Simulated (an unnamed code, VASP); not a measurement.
Two plane-wave programs on NaF

INCAR

```
ALGO = Normal
EDIFF = 1E-6
ENCUT = 600
GGA = PS
GGA_COMPAT = False
ISIF = 2
ISMEAR = -1
LASPH = True
LCHARG = True
LELF = True
LREAL = False
LVHAR = True
LWAVE = False
NBANDS = 14
NELM = 120
PREC = Accurate
SIGMA = 0.05
```

The input KPOINTS:

```
k-points
0
Gamma
  8 8 8
```

File POSCAR:

```
NaF
1.0
   -0.0116000000      2.3200000000      2.3200000000
    2.3200000000     -0.0116000000      2.3200000000
    2.3084000000      2.3084000000      0.0000000000
Na F
1 1
Direct
    0.0000000000      0.0000000000      0.0000000000
    0.5000000000      0.5000000000      0.5000000000
```

input.yaml

```yaml
crystal:
  lattice:
    - [-0.0116, 2.32, 2.32]
    - [2.32, -0.0116, 2.32]
    - [2.3084, 2.3084, 0.0]
  atoms:
    - { symbol: Na, position: [0.0, 0.0, 0.0] }
    - { symbol: F, position: [0.5, 0.5, 0.5] }
hamiltonian:
  xc: pbesol
  pseudopotentials: { kind: paw }
kpoints:
  mp_grid: { grid: [8, 8, 8] }
scf:
  occupations: { method: fermi_dirac, width: 0.05 }
output:
  forces: true
  stress: true
  eigenvalues: true
  write_density: true
  write_potential: true
  elf: true
  volumetric_format: npy
```

Alike in both runs: task single point; functional PBEsol; k mesh 8 × 8 × 8; occupations fermi-dirac, width 0.05 eV; no spin polarisation.

|  | VASP | unnamed code |
| --- | --- | --- |
| version | VASP 6.6.1 | unnamed code |
| potentials or method | VASP PAW PBE potentials, release 64 (Na_pv, F) | unnamed-code PAW |
| plane-wave cutoff (eV) | 600 | 420 |
| valence electrons in the cell | 14 | 16 |

|  | VASP | unnamed code | unnamed code less VASP |
| --- | --- | --- | --- |
| gap on the k mesh at the Fermi level (eV) | 6.13 | 6.15 | +0.020 |
| least direct gap on the mesh (eV) | 6.13 | 6.15 | +0.020 |
| pressure (GPa) | -0.5 | -0.3 | +0.17 |
| traceless stress, the component that is largest in VASP (GPa) | 0.27 | 0.27 | +0.002 |

VASP's potentials were made for PBE, not for PBEsol. VASP's potentials hold 14 valence electrons a cell and the unnamed code's 16, so a difference there can come from the potentials and not from the codes.

Run times:

|  | VASP | unnamed code |
| --- | --- | --- |
| wall time | not given | 1.6 s |
| run on | 1 core | 1 thread |
| processor | Intel Xeon 8259CL | Intel Xeon at 2.3 GHz |
| launch command | `mpirun -np 1 vasp_std > vasp.out` | `dft run input.yaml --threads 1 --pin off --max-ram 3584MiB --backend cpu --events-out ev --progress --plain --runs-dir out` |

Each time is that of a single run on a host shared with other jobs, which can slow it. A run may also have computed things that aren't shown. The unnamed code was a development build. These times show the scale of the cost.
